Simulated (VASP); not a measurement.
Set up this calculation in VASP 6.6.1, as the native input.

```
Task                   : single point
Functional             : PBE
Potentials or basis    : VASP PAW PBE potentials, release 64 (Cs_sv, Br)
Cutoff                 : 500 eV
k mesh                 : 4 × 4 × 4
Occupations            : gaussian, width 0.1 eV
Spin                   : no spin polarisation
Dipole correction      : no
Further INCAR settings : ALGO = Normal; EDIFF = 1e-06; NBANDS = 15
```

The structure of CsBr lies in POSCAR:

```
CsBr
1.0
    0.0000000000      3.6780206192      3.6780206192
    3.6780206192      0.0000000000      3.6780206192
    3.6780206192      3.6780206192      0.0000000000
Cs Br
1 1
Direct
    0.0000000000      0.0000000000      0.0000000000
    0.5000000000      0.5000000000      0.5000000000
```

These files were run (other wordings do the same):

INCAR

```
SYSTEM = CsBr
PREC     = Accurate       ! precision mode
ENCUT    = 500            ! plane-wave cutoff, eV
EDIFF    = 1E-6           ! SCF threshold, eV
ISMEAR   = 0              ! smearing method
SIGMA    = 0.1            ! smearing width, eV
LREAL    = .False.        ! projectors in reciprocal space
LASPH    = .True.         ! aspherical terms in the spheres
NELM     = 120            ! most SCF steps
ALGO     = Normal         ! electronic algorithm
ISIF     = 2              ! what is computed and relaxed
LWAVE    = .False.        ! write WAVECAR
LCHARG   = .False.        ! write CHGCAR
GGA      = PE             ! functional
NBANDS   = 15             ! bands
GGA_COMPAT= .False.
```

KPOINTS

```
regular mesh
0
Gamma
  4 4 4
  0 0 0
```

Potentials or basis: VASP PAW PBE potentials, release 64 (Cs_sv, Br).

Command:

```sh
$ cat potpaw_PBE.64/Cs_sv/POTCAR potpaw_PBE.64/Br/POTCAR > POTCAR
$ mpirun -np 1 vasp_std > vasp.out
```

It gave:

```yaml
Pressure: 0.2 GPa
Band_gap_on_the_k_mesh: 4.30 eV
```

Caveat: spin-orbit coupling is left out, which moves the levels of the heavy elements.

Wall time 12 s on 1 thread of Intel(R) Xeon(R) Platinum 8488C (Sapphire Rapids), with other jobs on the host, peak memory 0.23 GiB.
